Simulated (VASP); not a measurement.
Set up this calculation in VASP 6.6.1, as the native input.

- Task: single point
- Functional: PBE
- Potentials or basis: VASP PAW PBE potentials, release 64 (B, As)
- Cutoff: 420 eV
- k mesh: 2 × 2 × 2, shifted
- Occupations: fermi-dirac, width 0.02 eV
- Spin: no spin polarisation
- Dipole correction: no
- Further INCAR settings: LREAL = Auto; ALGO = Normal; EDIFF = 1e-06; NBANDS = 46; ISYM = -1

The structure of BAs lies in POSCAR:

```
BAs
1.0
    4.6746960000      0.0000000000      4.6746960000
    4.6746960000      4.6746960000      0.0000000000
    0.0000000000      4.6746960000      4.6746960000
B As
8 8
Direct
   -0.0130837385      0.0095519580      0.0035984158
   -0.0041496816      0.5091352464     -0.0032724053
    0.4878191010      0.0014858720      0.0053055856
    0.4917344358      0.5080484378      0.0043735464
   -0.0070287993      0.0082288773      0.4998989239
   -0.0022470980      0.4987454799      0.4985811912
    0.4915379524      0.0166302793      0.4941856112
    0.4918840712      0.4979659640      0.5176363340
    0.3672670907      0.3841330003      0.3775090402
    0.3649057607      0.8793764343      0.3840941743
    0.8625816524      0.3828706722      0.3742162057
    0.8737913653      0.8782502648      0.3798629900
    0.3693064747      0.3753447283      0.8929018058
    0.3660146029      0.8815182848      0.8705922267
    0.8665779550      0.3788534057      0.8791620888
    0.8620313492      0.8783419285      0.8753321072
```

This cell differs from its parent crystal: dynamics (npt langevin) at 200 K, volume x 1.0, from the last frame before.

One way to write it, as run:

INCAR

```
PREC = Accurate
ENCUT = 420
EDIFF = 1E-6
ISMEAR = -1
SIGMA = 0.02
LREAL = Auto
LASPH = T
NELM = 120
ALGO = Normal
ISIF = 2
LWAVE = F
LCHARG = F
GGA = PE
NBANDS = 46
GGA_COMPAT = F
ISYM = -1
```

KPOINTS

```
explicit points
4
Reciprocal
  0.25000000   0.25000000   0.25000000 2
  0.25000000   0.25000000   0.75000000 2
  0.25000000   0.75000000   0.25000000 2
  0.25000000   0.75000000   0.75000000 2
```

Potentials or basis: VASP PAW PBE potentials, release 64 (B, As).

Launch:

```bash
$ cat potpaw_PBE.64/B/POTCAR potpaw_PBE.64/As/POTCAR > POTCAR
$ mpirun -np 1 vasp_std > vasp.out
```

It gave:

- Pressure: 14.3 GPa
- Largest force: 1.175 eV/Å
- Band gap on the k mesh: 1.91 eV

Caveat: the cell stands under pressure; the atoms stand as in a frame of molecular dynamics; a shifted mesh leaves out Γ, where band edges can lie; forces of over 1 eV/Å act on the atoms, so gaps and moduli don't describe the material at rest.

Run time: 45 s on 1 thread of Intel(R) Xeon(R) 6975P-C (Granite Rapids), with other jobs on the host, peak memory 0.3 GiB.
